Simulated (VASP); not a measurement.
# Ga3BSb2 (P6/mmm) in VASP: relaxation of cell and atoms with PBE

Aim: the relaxation of cell and atoms of Ga3BSb2 with PBE.

All numbers are computed with VASP 6.6.1; they aren't measurements. Logs are shortened: lines on timing, memory, paths and dates and some standing lists are left out, and cuts for length are marked.

### Step 1. The cell of the first run

Symmetry: P6/mmm, No. 191, hexagonal system. Conventional cell: a = 6.286 Å, b = 6.286 Å, c = 3.452 Å, α = 90.00°, β = 90.00°, γ = 120.00°. Ga (site symmetry mmm) has 4 Sb at 2.50 Å and 4 Ga at 3.14 Å within 3.3 Å. B (site symmetry 6/mmm) has 2 B at 3.45 Å and 12 Ga at 3.59 Å and 6 Sb at 3.63 Å within 4.5 Å. Sb (site symmetry -6m2) has 6 Ga at 2.50 Å within 3.3 Å.

The cell was generated, and may not be a known phase.

### Step 2. Relaxation of cell and atoms, PBE

INCAR reads:

```
ALGO = Normal
EDIFF = 1E-7
EDIFFG = -0.04
ENCUT = 560
GGA = PE
GGA_COMPAT = F
IBRION = 2
ISIF = 3
ISMEAR = 0
LASPH = T
LCHARG = F
LREAL = F
LWAVE = F
NELM = 120
NELMIN = 4
NSW = 90
PREC = Accurate
SIGMA = 0.1
```

KPOINTS reads:

```
k-points
0
Gamma
  3 3 6
```

POSCAR reads:

```
Ga3BSb2
1.0
    6.2862575700      0.0000000000      0.0000000000
   -3.1431287800      5.4440587500      0.0000000000
    0.0000000000      0.0000000000      3.4523768200
Ga B Sb
3 1 2
Direct
    0.0000000000      0.5000000000      0.5000000000
    0.5000000000      0.0000000000      0.5000000000
    0.5000000000      0.5000000000      0.5000000000
    0.0000000000      0.0000000000      0.0000000000
    0.6666666700      0.3333333300      0.0000000000
    0.3333333300      0.6666666700      0.0000000000
```

Potentials or basis: VASP PAW PBE potentials, release 64 (Ga_d, B, Sb_d_GW).

Run with:

```bash
cat potpaw_PBE.64/Ga_d/POTCAR potpaw_PBE.64/B/POTCAR potpaw_PBE.64/Sb_d_GW/POTCAR > POTCAR
mpirun -np 1 vasp_std > vasp.out
```

OUTCAR:

```text
EDIFF = 1E-7
   EDIFFG = -0.04
   ENCUT = 560
   GGA = PE
   IBRION = 2
   ISIF = 3
   ISMEAR = 0
   LASPH = T
   LREAL = F
   NELM = 120
   NELMIN = 4
   NSW = 90
   PREC = Accurate

 ion  position               nearest neighbor table
   1  0.000  0.500  0.500-   5 2.50   6 2.50   5 2.50   6 2.50
   2  0.500  0.000  0.500-   5 2.50   6 2.50   5 2.50   6 2.50
   3  0.500  0.500  0.500-   5 2.50   6 2.50   5 2.50   6 2.50
   4  0.000  0.000  0.000-
   5  0.667  0.333  0.000-   2 2.50   2 2.50   1 2.50   1 2.50   3 2.50   3 2.50
   6  0.333  0.667  0.000-   2 2.50   2 2.50   1 2.50   1 2.50   3 2.50   3 2.50

  LATTYP: Found a hexagonal cell.
 ALAT       =     6.2862575700
 C/A-ratio  =     0.5491942991

  Lattice vectors:

 A1 = (   6.2862575700,   0.0000000000,   0.0000000000)
 A2 = (  -3.1431287800,   5.4440587500,   0.0000000000)
 A3 = (   0.0000000000,   0.0000000000,   3.4523768200)

Analysis of symmetry for initial positions (statically):
=====================================================================
 Subroutine PRICEL returns:
 Original cell was already a primitive cell.

 Routine SETGRP: Setting up the symmetry group for a
 hexagonal supercell.

 Subroutine GETGRP returns: Found 24 space group operations
 (whereof 24 operations were pure point group operations)
 out of a pool of 24 trial point group operations.

The static configuration has the point symmetry D_6h.

Analysis of symmetry for dynamics (positions and initial velocities):
=====================================================================
 Subroutine PRICEL returns:
 Original cell was already a primitive cell.

 Routine SETGRP: Setting up the symmetry group for a
 hexagonal supercell.

 Subroutine GETGRP returns: Found 24 space group operations
 (whereof 24 operations were pure point group operations)
 out of a pool of 24 trial point group operations.

The dynamic configuration has the point symmetry D_6h.

 Subroutine INISYM returns: Found 24 space group operations
 (whereof 24 operations are pure point group operations),
 and found     1 'primitive' translations

----------------------------------------------------------------------------------------

                                     Primitive cell

  volume of cell :     118.1498

  direct lattice vectors                    reciprocal lattice vectors
     6.286257570  0.000000000  0.000000000     0.159077160  0.091843241  0.000000000
    -3.143128780  5.444058750  0.000000000     0.000000000  0.183686482  0.000000000
     0.000000000  0.000000000  3.452376820     0.000000000  0.000000000  0.289655519

  length of vectors
[... 95 lines left out ...]
   IMIX   =      4    mixing-type and parameters
     AMIX     =   0.40;   BMIX     =  1.00
     AMIX_MAG =   1.60;   BMIX_MAG =  1.00
  volume/ion in A,a.u.               =      19.69       132.89
  Fermi-wavevector in a.u.,A,eV,Ry     =   1.387953  2.622850 26.210429  1.926412
  Thomas-Fermi vector in A             =   2.512125
   LORBIT       =      0    0 simple, 1 ext, 2 COOP (PROOUT), +10 PAW based schemes
   GGA     = PE    functional components
   LHFCALC =     F    Hartree Fock is set to
   AEXX    =    0.0000 exact exchange contribution
   IVDW    =     0    specifies the selected vdW correction
   LEPSILON=     F    determine dielectric tensor
   LRPA    =     F    only Hartree local field effects (RPA)
 conjugate gradient relaxation of ions
 non-spin polarized calculation
 Gauss-broadening in eV      SIGMA  =   0.10
  energy-cutoff  :      560.00
  volume of cell :      118.15
 maximum number of plane-waves:      3570
 NGX is ok and might be reduce to    50

--------------------------------------- Ionic step        1  -------------------------------------------

 number of electron      71.9999974 magnetization

 Free energy of the ion-electron system (eV)
  ---------------------------------------------------
  ext. energy  EPLUGINS =         0.00000000
  ---------------------------------------------------
  free energy    TOTEN  =       -13.89279619 eV

  energy without entropy =      -13.87188021  energy(sigma->0) =      -13.88233820

------------------------ aborting loop because EDIFF is reached ----------------------------------------

  FORCE on cell =-STRESS in cart. coord.  units (eV):
  Direction    XX          YY          ZZ          XY          YZ          ZX
  --------------------------------------------------------------------------------------
  -------------------------------------------------------------------------------------
  Total       17.7321373     17.7321373     29.0557117      0.0000000      0.0000000      0.0000000
  in kB      240.4575957    240.4575957    394.0115318      0.0000002      0.0000000      0.0000000
  external PRESSURE =     291.6422410 kB  Pullay stress =       0.0000000 kB
[... 101 lines left out ...]
  FREE ENERGIE OF THE ION-ELECTRON SYSTEM (eV)
  ---------------------------------------------------
  free  energy   TOTEN  =       -17.2905419212 eV

  energy  without entropy=      -17.2619926141  energy(sigma->0) =      -17.27626727

 E-fermi :   4.1793     XC(G=0):  -9.8913

 val. band max:        4.1596659191   @ k =   0.3333   0.0000   0.5000
 cond. band min:       4.2015171513   @ k =   0.3333   0.3333   0.5000
 fundamental gap:      0.0418512322
 Fermi energy:         4.1793199611

 k-point     1 :       0.0000    0.0000    0.0000
  band No.  band energies     occupation
      1     -24.9894      2.00000
      2     -24.9830      2.00000
      3     -24.9830      2.00000
      4     -24.9760      2.00000
      5     -24.9760      2.00000
      6     -24.9665      2.00000
[... 541 lines left out ...]
     42       8.0014      0.00000
     43       8.0015      0.00000

[... ionic steps 4 to 19 ...]

--------------------------------------- Ionic step       20  -------------------------------------------

 number of electron      71.9999817 magnetization

------------------------ aborting loop because EDIFF is reached ----------------------------------------
[... 75 lines left out ...]
--------------------------------------- Ionic step       22  -------------------------------------------

 number of electron      71.9999983 magnetization

 Free energy of the ion-electron system (eV)
  ---------------------------------------------------
  ext. energy  EPLUGINS =         0.00000000
  ---------------------------------------------------
  free energy    TOTEN  =       -18.88398336 eV

  energy without entropy =      -18.86821522  energy(sigma->0) =      -18.87609929

 E-fermi :   4.7050     XC(G=0): -10.1307

 val. band max:        4.6759572700   @ k =   0.3333   0.0000   0.1667
 cond. band min:       4.9020372825   @ k =   0.3333   0.0000   0.3333
 fundamental gap:      0.2260800125
 Fermi energy:         4.7049691057

 k-point     1 :       0.0000    0.0000    0.0000
  band No.  band energies     occupation
      1     -24.5149      2.00000
      2     -24.5070      2.00000
      3     -24.5070      2.00000
      4     -24.4968      2.00000
      5     -24.4968      2.00000
      6     -24.4596      2.00000
[... 574 lines left out ...]
  FREE ENERGIE OF THE ION-ELECTRON SYSTEM (eV)
  ---------------------------------------------------
  free  energy   TOTEN  =       -18.8839833644 eV

  energy  without entropy=      -18.8682152220  energy(sigma->0) =      -18.87609929

 reached required accuracy - stopping structural energy minimisation
```

Run time: 45 min. Hardware: 1 thread of AMD EPYC 7R43 (Zen 3), shared host; peak memory 0.26 GiB.

Results:

| Item | Value |
| --- | --- |
| Free energy | -18.8840 eV |
| Relaxed volume | 22.66 Å³/atom |
| Relaxed cell | a = 5.345 Å, b = 5.345 Å, c = 5.493 Å, α = 90.00°, β = 90.00°, γ = 120.00° |
| Space group after relaxing (to 0.1 Å) | P6/mmm (No. 191) |
| Energy gained by relaxing | 831.9 meV/atom |
| Ionic steps | 22 |
| Pressure after relaxing | 0.0 GPa |
| Band gap on the k mesh | zero (bands 36 and 37 overlap by 2.52 eV) |

The path:
```
step  energy change (eV)  largest force (eV/Å)  pressure (GPa)  volume (Å³)
   1              0.0000                0.0000           29.16       118.15
   2             -3.1358                0.0000           -3.39       190.28
   3             -3.3977                0.0000            0.47       165.47
   4             -3.4034                0.0000           -0.34       169.14
   5             -3.4037                0.0000           -0.10       168.00
   6             -3.4231                0.0000           -0.17       167.30
   7             -3.4769                0.0000           -0.37       165.07
   8             -3.6013                0.0000           -0.23       160.10
   9             -4.0542                0.0000           -0.97       148.31
  10             -4.3095                0.0000           11.35       119.21
  11             -4.1880                0.0000           -0.34       142.96
  12             -4.8313                0.0000            2.12       131.53
  13             -4.8116                0.0000            5.70       125.46
  14             -4.8762                0.0000            4.03       128.12
  15             -4.8644                0.0000            4.65       127.12
  16             -4.8708                0.0000            4.62       127.17
  17             -4.8717                0.0000            4.60       127.20
  18             -4.8813                0.0000            4.39       127.54
  19             -4.9076                0.0000            3.79       128.57
  20             -4.9491                0.0000            2.62       130.65
  21             -4.9895                0.0000            0.50       134.87
  22             -4.9912                0.0000            0.01       135.93
```

Final structure:
```
Ga B Sb
1.0
     5.34527    0.00000    0.00000
    -2.67263    4.62914    0.00000
     0.00000    0.00000    5.49350
Ga B Sb
3 1 2
Direct
  0.00000 0.50000 0.50000
  0.50000 0.00000 0.50000
  0.50000 0.50000 0.50000
  0.00000 0.00000 0.00000
  0.66667 0.33333 0.00000
  0.33333 0.66667 0.00000
```

Caveat: the k points lie up to 0.45 Å⁻¹ apart in the final cell, too coarse for converged energies and pressures of a metal; the volume moved by over 15 % at a fixed basis, so the end points are rough; spin-orbit coupling is left out, which moves the levels of the heavy elements.

The gap in the log of VASP goes by the Fermi energy; the results here count the filled bands.